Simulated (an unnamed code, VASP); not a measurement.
Two plane-wave programs on ZnBi3

```
Zn Bi
1.0
     4.81863    0.00000    0.00000
     0.00000    4.81863    0.00000
     0.00000    0.00000    4.81863
Zn Bi
1 3
Direct
  0.00000 0.00000 0.00000
  0.00000 0.50000 0.50000
  0.50000 0.00000 0.50000
  0.50000 0.50000 0.00000
```

Alike in both runs: task single point; functional PBEsol; k mesh 10 × 10 × 10; occupations gaussian, width 0.1 eV; no spin polarisation.

|  | VASP | unnamed code |
| --- | --- | --- |
| version | VASP 6.6.1 | unnamed code |
| potentials or method | VASP PAW PBE potentials, release 64 (Zn, Bi_d) | scalar-relativistic, plane waves, PAW |
| plane-wave cutoff (eV) | 520 | 420 |
| valence electrons in the cell | 57 | 57 |

```csv
,VASP,unnamed code,unnamed code less VASP
gap on the k mesh at the Fermi level (eV),none,none,-
pressure (GPa),-1.1,-1.0,+0.05
```

VASP's potentials were made for PBE, not for PBEsol. A gap of «none» marks a metal or a gap that the smearing closes. The functional is the same, so the differences come from potentials, cutoffs and numerics.

Neither program's run includes spin-orbit coupling.
